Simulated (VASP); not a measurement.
## Si7O16 (a cell with a defect): single point with PBE

System: Si7O16 (a cell with a defect).

```
Si O
1.0
     0.00000    5.08139    7.09441
     5.08139    0.00000    7.09441
     5.08139    5.08139    0.00000
Si O
7 16
Cartesian
  3.5696 3.5991 3.6300
  8.6932 8.6322 10.5781
  4.2421 0.9848 5.4275
  3.9031 6.1199 5.2760
  6.1257 3.9041 8.9240
  6.0788 9.3218 8.7811
  1.5725 1.5759 0.0040
  4.7632 4.1600 2.6971
  4.7521 3.1359 9.5023
  5.4430 6.0263 5.2235
  5.8735 6.2452 12.8321
  3.1529 4.7230 4.7245
  9.2397 9.7993 11.5540
  6.3729 3.1517 7.4440
  6.0220 8.4790 7.4922
  1.1609 0.7881 1.3594
  6.0068 5.4420 8.9812
  2.2758 3.2296 2.7331
  7.3484 9.1113 9.8359
  8.4944 6.0461 6.7266
  3.1494 6.3855 6.7522
  4.0116 2.2253 4.3426
  8.2919 7.3216 11.4379
```

```json
{
 "Program": "VASP 6.6.1",
 "Task": "single point",
 "Functional": "PBE",
 "Potentials or basis": "VASP PAW PBE potentials, release 64 (Si, O)",
 "Cutoff": "520 eV",
 "k mesh": "1 × 1 × 1, shifted",
 "Occupations": "fermi-dirac, width 0.01 eV",
 "Spin": "no spin polarisation"
}
```

- Largest force: 0.182 eV/Å

Forces in eV/Å, atoms in the order of the input:
```
Si   0.015 -0.027 -0.013
Si  -0.026  0.031  0.007
Si   0.074 -0.020 -0.165
Si  -0.133 -0.012  0.026
Si   0.005 -0.127 -0.016
Si  -0.012  0.073  0.158
Si   0.014  0.024 -0.012
O    0.009 -0.003 -0.011
O    0.044 -0.003  0.004
O    0.141 -0.017 -0.021
O   -0.023 -0.009  0.002
O    0.011  0.024 -0.001
O    0.003  0.041 -0.001
O    0.001  0.002  0.016
O    0.007 -0.081 -0.144
O    0.014 -0.006  0.002
O   -0.022  0.154  0.016
O   -0.028  0.015 -0.030
O   -0.018 -0.010 -0.024
O   -0.095 -0.004  0.151
O    0.007 -0.011 -0.022
O    0.003 -0.022  0.040
O    0.008 -0.012  0.036
```

Levels at points of the mesh, in eV from the Fermi level:
```tsv
k point	band 60	band 61	band 62	band 63	band 64	band 65	band 66	band 67	band 68	band 69
(0.25, 0.25, 0.25)	-0.56	-0.49	-0.41	-0.36	-0.24	4.15	6.23	6.54	6.84	7.11
```

Wall time 4.9 min on 1 thread of Intel Xeon 8481C, with other jobs on the host, peak memory 0.6 GiB.

Caveat: the cell carries a net charge on a neutralising background, which shifts energy and pressure; the cell is charged against a uniform background, so pressure and absolute levels hang on convention.
